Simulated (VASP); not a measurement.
# ZnO (P6_3mc) in VASP: single point with LDA

Aim: the single point of ZnO with LDA.

All numbers are computed with VASP 6.6.1; they aren't measurements. Logs are shortened: lines on timing, memory, paths and dates and some standing lists are left out, and cuts for length are marked.

### Step 1. The cell of the first run

Symmetry: P6_3mc, No. 186, hexagonal system. The conventional cell has a = 3.249 Å, b = 3.249 Å, c = 5.204 Å, α = 90.00°, β = 90.00°, γ = 120.00°. Zn (site symmetry 3m) has 4 O at 1.97 to 1.99 Å within 2.6 Å. Within 2.6 Å of O (site symmetry 3m) lie 4 Zn at 1.97 to 1.99 Å.

### Step 2. Single point, LDA

Input file INCAR:

```
SYSTEM = ZnO
PREC = Accurate
ENCUT = 600
EDIFF = 1E-6
ISMEAR = 0
SIGMA = 0.1
LREAL = .False.
LASPH = .True.
NELM = 120
ALGO = Normal
ISIF = 2
LWAVE = .False.
LCHARG = .False.
GGA = CA
NBANDS = 26
GGA_COMPAT = .False.
```

Input file KPOINTS:

```
regular mesh
0
Gamma
  6 6 4
  0 0 0
```

Input file POSCAR:

```
ZnO
1.0
    3.2493987239      0.0000000000      0.0000000000
   -1.6246993619      2.8140618419      0.0000000000
    0.0000000000      0.0000000000      5.2038000000
Zn O
2 2
Direct
    0.3333333333      0.6666666667      0.0000000000
    0.6666666667      0.3333333333      0.5000000000
    0.3333333333      0.6666666667      0.3821000000
    0.6666666667      0.3333333333      0.8821000000
```

Potentials or basis: VASP PAW LDA potentials, release 64 (Zn, O).

Launch:

```bash
$ cat potpaw_LDA.64/Zn/POTCAR potpaw_LDA.64/O/POTCAR > POTCAR
$ mpirun -np 1 vasp_std > vasp.out
```

OUTCAR:

```text
SYSTEM = ZnO
   PREC = Accurate
   ENCUT = 600
   EDIFF = 1E-6
   ISMEAR = 0
   LREAL = .False.
   LASPH = .True.
   NELM = 120
   ISIF = 2
   GGA = CA

 ion  position               nearest neighbor table
   1  0.333  0.667  0.000-   4 1.97   4 1.97   4 1.97   3 1.99
   2  0.667  0.333  0.500-   3 1.97   3 1.97   3 1.97   4 1.99
   3  0.333  0.667  0.382-   2 1.97   2 1.97   2 1.97   1 1.99
   4  0.667  0.333  0.882-   1 1.97   1 1.97   1 1.97   2 1.99

  LATTYP: Found a hexagonal cell.
 ALAT       =     3.2493987239
 C/A-ratio  =     1.6014655148

  Lattice vectors:

 A1 = (   3.2493987239,   0.0000000000,   0.0000000000)
 A2 = (  -1.6246993619,   2.8140618419,   0.0000000000)
 A3 = (   0.0000000000,   0.0000000000,   5.2038000000)

Analysis of symmetry for initial positions (statically):
=====================================================================
 Subroutine PRICEL returns:
 Original cell was already a primitive cell.

 Routine SETGRP: Setting up the symmetry group for a
 hexagonal supercell.

 Subroutine GETGRP returns: Found 12 space group operations
 (whereof  6 operations were pure point group operations)
 out of a pool of 24 trial point group operations.

The static configuration has the point symmetry C_3v.
 The point group associated with its full space group is C_6v.

Analysis of symmetry for dynamics (positions and initial velocities):
=====================================================================
 Subroutine PRICEL returns:
 Original cell was already a primitive cell.

 Routine SETGRP: Setting up the symmetry group for a
 hexagonal supercell.

 Subroutine GETGRP returns: Found 12 space group operations
 (whereof  6 operations were pure point group operations)
 out of a pool of 24 trial point group operations.

The dynamic configuration has the point symmetry C_3v.
 The point group associated with its full space group is C_6v.

 Subroutine INISYM returns: Found 12 space group operations
 (whereof  6 operations are pure point group operations),
 and found     1 'primitive' translations

----------------------------------------------------------------------------------------

                                     Primitive cell

  volume of cell :      47.5836

  direct lattice vectors                    reciprocal lattice vectors
     3.249398724  0.000000000  0.000000000     0.307749244  0.177679109  0.000000000
    -1.624699362  2.814061842  0.000000000     0.000000000  0.355358217  0.000000000
     0.000000000  0.000000000  5.203800000     0.000000000  0.000000000  0.192167262

  length of vectors
     3.249398724  3.249398724  5.203800000     0.355358217  0.355358217  0.192167262

  position of ions in fractional coordinates (direct lattice)
     0.333333333  0.666666667  0.000000000
     0.666666667  0.333333333  0.500000000
     0.333333333  0.666666667  0.382100000
     0.666666667  0.333333333  0.882100000

  ion indices of the primitive-cell ions
   primitive index   ion index
                 1           1
                 2           2
                 3           3
                 4           4

----------------------------------------------------------------------------------------

 KPOINTS: regular mesh

Automatic generation of k-mesh.
 Grid dimensions read from file:
 generate k-points for:    6    6    4

 Generating k-lattice:

  Cartesian coordinates                     Fractional coordinates (reciprocal lattice)
     0.051291541  0.029613185  0.000000000     0.166666667  0.000000000  0.000000000
     0.000000000  0.059226370  0.000000000     0.000000000  0.166666667  0.000000000
     0.000000000  0.000000000  0.048041816     0.000000000  0.000000000  0.250000000

  Length of vectors
     0.059226370  0.059226370  0.048041816

  Shift w.r.t. Gamma in fractional coordinates (k-lattice)
     0.000000000  0.000000000  0.000000000

 Subroutine IBZKPT returns following result:
 ===========================================

 Found     21 irreducible k-points:

 Following reciprocal coordinates:
            Coordinates               Weight
  0.000000  0.000000  0.000000      1.000000
  0.166667  0.000000  0.000000      6.000000
  0.333333  0.000000  0.000000      6.000000
  0.500000  0.000000  0.000000      3.000000
  0.166667  0.166667  0.000000      6.000000
  0.333333  0.166667  0.000000     12.000000
[... 13 lines left out ...]
  0.333333  0.166667  0.500000     12.000000
  0.333333  0.333333  0.500000      2.000000
   k-points           NKPTS =     21   k-points in BZ     NKDIM =     21   number of bands    NBANDS=     26
   number of dos      NEDOS =    301   number of ions     NIONS =      4
   total plane-waves  NPLWV =  32928
   dimension x,y,z NGX =    28 NGY =   28 NGZ =   42
   dimension x,y,z NGXF=    56 NGYF=   56 NGZF=   84
   ions per type =               2   2
   NGX,Y,Z   is equivalent  to a cutoff of  14.33, 14.33, 13.42 a.u.
   NGXF,Y,Z  is equivalent  to a cutoff of  28.65, 28.65, 26.84 a.u.
 SYSTEM =  ZnO
   PREC   = accura    normal or accurate (medium, high low for compatibility)
   ISTART =      0    job   : 0-new  1-cont  2-samecut
   ICHARG =      2    charge: 1-file 2-atom 10-const
   ISPIN  =      1    spin polarized calculation?
   LNONCOLLINEAR =      F non collinear calculations
   LSORBIT =      F    spin-orbit coupling
   LASPH  =      T    aspherical Exc in radial PAW
   ENCUT  =  600.0 eV  44.10 Ry    6.64 a.u.   6.49  6.49 10.39*2*pi/ulx,y,z
   NELM   =    120;   NELMIN=  2; NELMDL= -5     # of ELM steps
   EDIFF  = 0.1E-05   stopping-criterion for ELM
   LREAL  =      F    real-space projection
   EDIFFG = 0.1E-04   stopping-criterion for IOM
   NSW    =      0    number of steps for IOM
   IBRION =     -1    ionic relax: 0-MD 1-quasi-New 2-CG
   NFREE  =      0    steps in history (QN), initial steepest desc. (CG)
   ISIF   =      2    stress and relaxation
   ISYM   =      2    0-nonsym 1-usesym 2-fastsym
   POTIM  = 0.5000    time-step for ionic-motion
   TEBEG  =    0.0;   TEEND  =   0.0 temperature during run
   PSTRESS=    0.0 pullay stress
   NELECT =      36.0000    total number of electrons
   NUPDOWN=      -1.0000    fix difference up-down
   EMIN   =  10.00;   EMAX   =-10.00  energy-range for DOS
   EFERMI =   0.00;   METHOD = LEGACY
   ISMEAR =     0;   SIGMA  =   0.10  broadening in eV -4-tet -1-fermi 0-gaus
   EFERMI_NEDOS =   21; number of points for ismear=-14 and -15
   IALGO  =     38    algorithm
   IMIX   =      4    mixing-type and parameters
     AMIX     =   0.40;   BMIX     =  1.00
     AMIX_MAG =   1.60;   BMIX_MAG =  1.00
  volume/ion in A,a.u.               =      11.90        80.28
  Fermi-wavevector in a.u.,A,eV,Ry     =   1.491729  2.818959 30.276436  2.225255
  Thomas-Fermi vector in A             =   2.604347
   LORBIT       =      0    0 simple, 1 ext, 2 COOP (PROOUT), +10 PAW based schemes
   GGA     = CA    functional components
   LHFCALC =     F    Hartree Fock is set to
   AEXX    =    0.0000 exact exchange contribution
   IVDW    =     0    specifies the selected vdW correction
   LEPSILON=     F    determine dielectric tensor
   LRPA    =     F    only Hartree local field effects (RPA)
 non-spin polarized calculation
 Gauss-broadening in eV      SIGMA  =   0.10
  energy-cutoff  :      600.00
  volume of cell :       47.58
 maximum number of plane-waves:      1616
 NGX is ok and might be reduce to    28

 number of electron      36.0000006 magnetization

 Free energy of the ion-electron system (eV)
  ---------------------------------------------------
  ext. energy  EPLUGINS =         0.00000000
  ---------------------------------------------------
  free energy    TOTEN  =       -21.12445404 eV

  energy without entropy =      -21.12445404  energy(sigma->0) =      -21.12445404

 E-fermi :   1.2576     XC(G=0): -11.4644

 val. band max:        0.8823090415   @ k =   0.0000   0.0000   0.0000
 cond. band min:       1.6245136031   @ k =   0.0000   0.0000   0.0000
 fundamental gap:      0.7422045616
 Fermi energy:         1.2575754279

 k-point     1 :       0.0000    0.0000    0.0000
  band No.  band energies     occupation
      1     -16.9228      2.00000
      2     -16.1476      2.00000
      3      -4.9029      2.00000
      4      -4.9029      2.00000
      5      -4.8175      2.00000
      6      -4.7987      2.00000
[... 18 lines left out ...]
     25      14.7898      0.00000
     26      14.7898      0.00000

 k-point     2 :       0.1667    0.0000    0.0000
  band No.  band energies     occupation
      1     -16.7681      2.00000
      2     -16.0820      2.00000
      3      -5.0533      2.00000
      4      -4.8177      2.00000
      5      -4.7793      2.00000
      6      -4.7052      2.00000
[... 18 lines left out ...]
     25      14.7499      0.00000
     26      15.0121      0.00000

 k-point     3 :       0.3333    0.0000    0.0000
  band No.  band energies     occupation
      1     -16.4186      2.00000
      2     -15.9730      2.00000
      3      -5.2071      2.00000
      4      -4.8506      2.00000
      5      -4.6783      2.00000
      6      -4.4697      2.00000
[... 18 lines left out ...]
     25      14.1292      0.00000
     26      14.7752      0.00000

 k-point     4 :       0.5000    0.0000    0.0000
  band No.  band energies     occupation
      1     -16.1953      2.00000
      2     -15.9574      2.00000
      3      -5.1252      2.00000
      4      -4.9409      2.00000
      5      -4.6321      2.00000
      6      -4.2565      2.00000
[... 18 lines left out ...]
     25      13.9512      0.00000
     26      14.9106      0.00000

 k-point     5 :       0.1667    0.1667    0.0000
  band No.  band energies     occupation
      1     -16.5144      2.00000
      2     -15.9952      2.00000
      3      -5.1005      2.00000
      4      -4.8833      2.00000
      5      -4.6516      2.00000
      6      -4.6353      2.00000
[... 18 lines left out ...]
     25      13.2872      0.00000
     26      15.9049      0.00000

 k-point     6 :       0.3333    0.1667    0.0000
  band No.  band energies     occupation
      1     -16.2042      2.00000
      2     -15.9526      2.00000
      3      -5.0228      2.00000
      4      -4.7797      2.00000
      5      -4.6229      2.00000
      6      -4.4096      2.00000
[... 340 lines left out ...]
 k-point    18 :       0.5000    0.0000    0.5000
  band No.  band energies     occupation
      1     -16.0658      2.00000
      2     -16.0658      2.00000
      3      -5.3155      2.00000
      4      -5.3155      2.00000
      5      -4.4079      2.00000
      6      -4.4079      2.00000
[... 18 lines left out ...]
     25      14.4015      0.00000
     26      14.4015      0.00000

 k-point    19 :       0.1667    0.1667    0.5000
  band No.  band energies     occupation
      1     -16.2528      2.00000
      2     -16.2528      2.00000
      3      -5.2351      2.00000
      4      -5.2351      2.00000
      5      -4.6764      2.00000
      6      -4.6764      2.00000
[... 18 lines left out ...]
     25      14.1491      0.00000
     26      14.1491      0.00000

 k-point    20 :       0.3333    0.1667    0.5000
  band No.  band energies     occupation
      1     -16.0682      2.00000
      2     -16.0682      2.00000
      3      -5.1736      2.00000
      4      -5.1736      2.00000
      5      -4.5397      2.00000
      6      -4.5397      2.00000
[... 18 lines left out ...]
     25      14.8970      0.00000
     26      14.8970      0.00000

 k-point    21 :       0.3333    0.3333    0.5000
  band No.  band energies     occupation
      1     -16.0076      2.00000
      2     -16.0076      2.00000
      3      -4.9215      2.00000
      4      -4.9215      2.00000
      5      -4.6779      2.00000
      6      -4.6779      2.00000
[... 18 lines left out ...]
     25      16.4105      0.00000
     26      16.4115      0.00000

------------------------ aborting loop because EDIFF is reached ----------------------------------------

  FORCE on cell =-STRESS in cart. coord.  units (eV):
  Direction    XX          YY          ZZ          XY          YZ          ZX
  --------------------------------------------------------------------------------------
  -------------------------------------------------------------------------------------
  Total       -1.9175083     -1.9175083     -1.7450415     -0.0000000      0.0000000      0.0000000
  in kB      -64.5640232    -64.5640232    -58.7569311     -0.0000000      0.0000000      0.0000000
  external PRESSURE =     -62.6283259 kB  Pullay stress =       0.0000000 kB

 VOLUME and BASIS-vectors are now :
 -----------------------------------------------------------------------------
  energy-cutoff  :      600.00
  volume of cell :       47.58
      direct lattice vectors                 reciprocal lattice vectors
     3.249398724  0.000000000  0.000000000     0.307749244  0.177679109  0.000000000
    -1.624699362  2.814061842  0.000000000     0.000000000  0.355358217  0.000000000
     0.000000000  0.000000000  5.203800000     0.000000000  0.000000000  0.192167262

 POSITION                                       TOTAL-FORCE (eV/Angst)
 -----------------------------------------------------------------------------------
     -0.00000      1.87604      0.00000        -0.000000      0.000000      0.040555
      1.62470      0.93802      2.60190        -0.000000     -0.000000      0.040555
     -0.00000      1.87604      1.98837        -0.000000      0.000000     -0.040555
      1.62470      0.93802      4.59027         0.000000     -0.000000     -0.040555
 -----------------------------------------------------------------------------------
    total drift:                               -0.000000     -0.000000      0.000031

  FREE ENERGIE OF THE ION-ELECTRON SYSTEM (eV)
  ---------------------------------------------------
  free  energy   TOTEN  =       -21.1244540420 eV

  energy  without entropy=      -21.1244540409  energy(sigma->0) =      -21.12445404
```

Wall time 26 s (1 thread of Intel Xeon (Emerald Rapids), shared host); peak memory 0.16 GiB.

Results:

| Item | Value |
| --- | --- |
| Free energy | -21.1245 eV |
| Pressure | -6.3 GPa |
| Largest force | 0.041 eV/Å |
| Band gap on the k mesh | 0.74 eV |

Forces on the atoms (eV/Å):
```
Zn   0.000  0.000  0.041
Zn   0.000  0.000  0.041
O    0.000  0.000 -0.041
O    0.000  0.000 -0.041
```

Levels at points of the mesh, in eV from the valence-band top:
```
           k point  band 15  band 16  band 17  band 18  band 19  band 20  band 21  band 22
(0.00, 0.00, 0.00)    -0.80    -0.09     0.00     0.00     0.74     5.07     8.11    12.63
(0.50, 0.00, 0.00)    -2.86    -2.30    -1.29    -0.87     5.68     6.70     7.48     8.33
(0.00, 0.00, 0.50)    -0.39    -0.39    -0.39    -0.39     3.39     3.39     9.90     9.90
(0.50, 0.00, 0.50)    -1.54    -1.54    -1.36    -1.36     5.58     5.58     8.30     8.30
```

Caveat: the cell stands under tension; semilocal functionals underestimate gaps, and a narrow one can read as zero.
